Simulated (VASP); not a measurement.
Input of a VASP 6.6.1 run:

File POSCAR:

```
TlNi2S
1.0
    2.8788719600      4.9863488100      0.0000000000
   -2.8788719600      4.9863488100      0.0000000000
   -2.8788719600      1.6621122900      4.9474298900
Ni Tl S
4 2 2
Direct
    0.5000000000      0.5000000000      0.0000000000
    0.0000000000      0.5000000000      0.0000000000
    0.5000000000      0.0000000000      0.0000000000
    0.5000000000      0.0000000000      0.5000000000
    0.1230000000      0.7540000000      0.3690000000
    0.8770000000      0.2460000000      0.6310000000
    0.3810000000      0.2380000000      0.1430000000
    0.6190000000      0.7620000000      0.8570000000
```

INCAR.step1

```
  PREC = Accurate
  ENCUT = 520
  ISMEAR = -5
  SIGMA = 0.1
  LREAL = False
  LASPH = True
  NELM = 100
  NBANDS = 49
  GGA = PE
  ALGO = Normal
  EDIFF = 1E-4
  LWAVE = True
  LCHARG = False
```

Contents of INCAR.step2:

```
  PREC = Accurate
  ENCUT = 520
  EDIFF = 1E-6
  ISMEAR = -5
  SIGMA = 0.1
  LREAL = False
  LASPH = True
  NELM = 100
  ALGO = Normal
  ISIF = 2
  LWAVE = False
  LCHARG = False
  METAGGA = R2SCAN
  LMIXTAU = True
  NBANDS = 49
  ISTART = 1
```

File KPOINTS:

```
regular mesh
0
Gamma
  5 5 5
```

Potentials or basis: VASP PAW PBE potentials, release 64 (Ni, Tl_d, S).

Launch:

```console
$ cat potpaw_PBE.64/Ni/POTCAR potpaw_PBE.64/Tl_d/POTCAR potpaw_PBE.64/S/POTCAR > POTCAR
$ cp INCAR.step1 INCAR
$ mpirun -np 1 vasp_std > vasp.out
$ cp INCAR.step2 INCAR
$ mpirun -np 1 vasp_std > vasp.out
```

Problem. What does it give for the band gap on the k mesh?

Solution. Zero (bands 39 and 40 overlap by 0.67 eV).

Problem. What does it give for the pressure?

Solution. 43.4 GPa.

Problem. Predict the largest force.

Solution. 0.333 eV/Å.

Stress tensor (GPa, compression positive):
```
38.55  0.00  0.00
 0.00 38.55  0.00
 0.00  0.00 53.15
```

Caveat: the stress differs along the axes, from 39 to 53 GPa; the PAW data sets were made with another functional, which shifts forces and pressure a little; spin-orbit coupling is left out, which moves the levels of the heavy elements; the run has no spin polarisation; tetrahedron occupations give inexact forces and stress in metals. Spin polarisation is off, so any magnetic state and its effect on volume and gap are missing.

The r2SCAN single point behind this (8 atoms in its input) took 6.5 min of wall time on one MPI rank of AMD EPYC 9R45 (Zen 5). The host was shared with other jobs.
